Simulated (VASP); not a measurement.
A run of VASP 6.6.1 is set up as follows.

INCAR

```
SYSTEM = Ge5S
PREC = Accurate
ENCUT = 600
EDIFF = 1E-6
ISMEAR = 0
SIGMA = 0.1
LREAL = .False.
LASPH = .True.
NELM = 60
ALGO = Normal
ISIF = 3
LWAVE = .False.
LCHARG = .False.
GGA = PE
IBRION = 2
NSW = 90
EDIFFG = -0.04
```

KPOINTS

```
Automatic mesh
0
Gamma
  2 2 8
  0 0 0
```

The input POSCAR:

```
Ge5S
1.0
    8.1573105510      0.0000000000      0.0000000000
    0.0000000000      8.1573105510      0.0000000000
    0.0000000000      0.0000000000      2.4390976240
Ge S
5 1
Direct
    0.8349570394      0.5000000000      0.0000000000
    0.1650429606      0.5000000000      0.0000000000
    0.5000000000      0.8349570394      0.0000000000
    0.5000000000      0.1650429606      0.0000000000
    0.5000000000      0.5000000000      0.0000000000
    0.0000000000      0.0000000000      0.5000000000
```

Potentials or basis: VASP PAW PBE potentials, release 64 (Ge_d, S).

Launch:

```sh
$ cat potpaw_PBE.64/Ge_d/POTCAR potpaw_PBE.64/S/POTCAR > POTCAR
$ mpirun -np 1 vasp_std > vasp.out
```

(1) Estimate the band gap on the k mesh.

(2) Predict the space group after relaxing (to 0.1 Å).

(3) Estimate the relaxed volume.

(4) Predict the relaxed cell.

## Answers

(1) zero (bands 38 and 39 overlap by 1.63 eV).

(2) P4/mmm (No. 123).

(3) 26.32 Å³/atom.

(4) a = 7.872 Å, b = 7.872 Å, c = 2.549 Å, α = 90.00°, β = 90.00°, γ = 90.00°.

Caveat: the k points lie up to 0.40 Å⁻¹ apart in the final cell, too coarse for converged energies and pressures of a metal.

Cost: the PBE cell relaxation behind this (6 atoms in its input) took 14 min on one MPI rank of Intel Xeon 6975P-C (Granite Rapids). The host was shared with other jobs, which can slow a run.
